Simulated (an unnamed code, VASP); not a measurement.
Two plane-wave programs on Ta5Ti3

```
Ti Ta
1.0
    -3.29049    3.29049    3.27412
     3.29049   -3.29049    3.27412
     3.29049    3.29049   -3.27412
Ti Ta
3 5
Cartesian
  0.0000 3.2905 0.0000
  3.2905 0.0000 0.0000
  0.0000 0.0000 3.2741
  1.6452 1.6452 1.6371
  1.6452 1.6452 -1.6371
  -1.6452 1.6452 1.6371
  1.6452 -1.6452 1.6371
  0.0000 0.0000 0.0000
```

Alike in both runs: functional PBE; k mesh 4 × 4 × 4; occupations gaussian, width 0.2 eV; no spin polarisation.

The unnamed code relaxed the structure, and its values are those at the end. VASP's run is a single point on that final structure, the one shown.

|  | VASP | unnamed code |
| --- | --- | --- |
| version | VASP 6.6.1 | unnamed code |
| potentials or method | VASP PAW PBE potentials, release 64 (Ti_sv, Ta_pv) | scalar-relativistic, plane waves, PAW |
| plane-wave cutoff (eV) | 500 | 420 |
| valence electrons in the cell | 91 | 101 |

The unnamed code gave:

* gap on the k mesh at the Fermi level (eV): none
* pressure (GPa): -0.1

Problem. What did VASP give for the same quantities?

Solution. gap on the k mesh at the Fermi level (eV): none; pressure (GPa): -0.2.

A gap of «none» marks a metal or a gap that the smearing closes. VASP's potentials hold 91 valence electrons a cell and the unnamed code's 101, so a difference there can come from the potentials and not from the codes.

Neither program's run includes spin-orbit coupling.

Cost of the runs:

- unnamed code: 68 s of wall time on 1 thread of an Arm Neoverse V1, started by `dft run input.yaml --threads 1 --pin off --max-ram 2560MiB --backend cpu --events-out ev --progress --plain --runs-dir out`.

Each run was timed once on a shared host, so it is rough. The unnamed code's time covers its whole relaxation, of 8 steps. The unnamed code was a development build. These times show the scale of the cost.
